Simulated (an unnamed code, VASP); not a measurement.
## Two plane-wave programs on SnO2

```
CELL_PARAMETERS angstrom
0.00000 2.57165 2.57165
2.57165 0.00000 2.57165
2.57165 2.57165 0.00000
ATOMIC_POSITIONS crystal
Sn 0.00000 0.00000 0.00000
O 0.27245 0.27245 0.27245
O 0.77245 0.77245 0.77245
```

Change from the starting cell: all O atoms moved -0.200 Å, as atom 2 towards its neighbour atom 1 (Sn) at 2.227 Å.

Alike in both runs: task single point; functional PBE; k mesh 16 × 16 × 16; occupations gaussian, width 0.15 eV; no spin polarisation.

```csv
,VASP,unnamed code
version,VASP 6.6.1,unnamed code
potentials or method,"VASP PAW PBE potentials, release 64 (Sn_d, O)","scalar-relativistic, plane waves, PAW"
plane-wave cutoff (eV),520,420
valence electrons in the cell,26,26
```

The unnamed code gave:

| Quantity | Value |
| --- | --- |
| gap on the k mesh at the Fermi level (eV) | none |
| pressure (GPa) | 3.7 |
| traceless stress, the component that is largest in VASP (GPa) | 2.76 |
| rms of the force components (eV/Å) | 0.805 |

Task: What did VASP give for the same quantities?

Result: gap on the k mesh at the Fermi level (eV): none; pressure (GPa): 4.0; traceless stress, the component that is largest in VASP (GPa): 2.80; rms of the force components (eV/Å): 0.838.

Atom by atom the forces differ by 0.033 eV/Å (rms over components). A gap of «none» marks a metal or a gap that the smearing closes. With one functional, cell and mesh, what is left measures potentials, basis and numerics.

Time and hardware:

|  | VASP | unnamed code |
| --- | --- | --- |
| wall time | not given | 18 s |
| run on | 1 core | 1 thread |
| processor | Intel Xeon Platinum 8488C (Sapphire Rapids) | Intel Xeon Platinum 8259CL (Skylake/Cascade Lake) |
| launch command | `mpirun -np 1 vasp_std > vasp.out` | `dft run input.yaml --threads 1 --pin off --max-ram 2560MiB --backend cpu --events-out ev --progress --plain --runs-dir out` |

Each run was timed once on a shared host, so it is rough. A time includes anything else that the run computed. The unnamed code was a development build. These times show the scale of the cost.
